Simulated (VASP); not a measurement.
Wanted: the native input for a VASP 6.6.1 run.

* Task: single point
* Functional: PBEsol
* Potentials or basis: VASP PAW PBE potentials, release 64 (Hf_pv, N)
* Cutoff: 640 eV
* k mesh: 9 × 9 × 1
* Occupations: gaussian, width 0.1 eV
* Spin: no spin polarisation
* Dipole correction: yes
* Second try: not_converged
* Further INCAR settings: ALGO = Normal; EDIFF = 1e-06; NBANDS = 26; AMIX = 0.1; BMIX = 0.0001; NELMDL = -8

The structure of Hf3N lies in POSCAR:

```
Hf3N
1.0
    3.1240671824      0.0000000000      0.0000000000
   -1.5620335912      2.7055215431      0.0000000000
    0.0000000000      0.0000000000     24.1015803460
Hf N
3 1
Direct
    0.6666666667      0.3333333333      0.3526739690
    0.3333333333      0.6666666667      0.4515521078
    0.0000000000      0.0000000000      0.5547803509
    0.0000000000      0.0000000000      0.6308401401
```

These files were run (other wordings do the same):

INCAR

```
PREC     = Accurate       # precision mode
ENCUT    = 640            # plane-wave cutoff, eV
EDIFF    = 1E-6           # SCF threshold, eV
ISMEAR   = 0              # smearing method
SIGMA    = 0.1            # smearing width, eV
LREAL    = F              # projectors in reciprocal space
LASPH    = T              # aspherical terms in the spheres
NELM     = 300            # most SCF steps
ALGO     = Normal         # electronic algorithm
ISIF     = 2              # what is computed and relaxed
LWAVE    = F              # write WAVECAR
LCHARG   = F              # write CHGCAR
LDIPOL   = T            
IDIPOL   = 3            
DIPOL    = 0.5 0.5 0.497
GGA      = PS             # functional
NBANDS   = 26             # bands
GGA_COMPAT= F            
NELMDL   = -8           
AMIX     = 0.1          
BMIX     = 1E-4         
AMIX_MAG = 0.4          
BMIX_MAG = 1E-4         
KPAR     = 4
```

KPOINTS

```
regular mesh
0
Gamma
  9 9 1
```

Potentials or basis: VASP PAW PBE potentials, release 64 (Hf_pv, N).

Run with:

```sh
$ cat potpaw_PBE.64/Hf_pv/POTCAR potpaw_PBE.64/N/POTCAR > POTCAR
$ mpirun -np 4 vasp_std > vasp.out
```

Results of the run:

The largest force is 0.264 eV/Å and the band gap on the k mesh is zero (an odd number of electrons rules out a gap without spin polarisation).

Caveat: the PAW data sets were made with another functional, which shifts forces and pressure a little; spin-orbit coupling is left out, which moves the levels of the heavy elements.

Run time: 3 min on 4 MPI ranks on Intel(R) Xeon(R) Platinum 8488C (Sapphire Rapids), on a shared host, peak memory 0.42 GiB a rank.
